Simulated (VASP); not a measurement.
SiGeH2, 4 atoms in the cell. The cell holds a slab with vacuum, 4 atoms: a = 3.948 Å, b = 3.948 Å, c = 25.060 Å, α = 90.00°, β = 90.00°, γ = 120.00°. 

- Program: VASP 6.6.1
- Task: single point
- Functional: PBE
- Dispersion: D3(BJ)
- Potentials or basis: VASP PAW PBE potentials, release 64 (Si, Ge_d, H)
- Cutoff: 410 eV
- k mesh: 9 × 9 × 1
- Occupations: gaussian, width 0.05 eV
- Spin: no spin polarisation
- Dipole correction: yes
- Further INCAR settings: ALGO = Normal; EDIFF = 1e-06; NBANDS = 18; NELMDL = -8

Potentials or basis: VASP PAW PBE potentials, release 64 (Si, Ge_d, H).

Command:

```bash
$ cat potpaw_PBE.64/Si/POTCAR potpaw_PBE.64/Ge_d/POTCAR potpaw_PBE.64/H/POTCAR > POTCAR
$ mpirun -np 1 vasp_std > vasp.out
```

Hardware: 1 thread of Intel(R) Xeon(R) Processor (Emerald Rapids), on a shared host.

**Question.** How long does it take, and how much memory?

**Answer.** Run time: 92 s on 1 thread of Intel(R) Xeon(R) Processor (Emerald Rapids) (shared host), peak memory 0.38 GiB. Counts: scf iterations 25, k points 12.
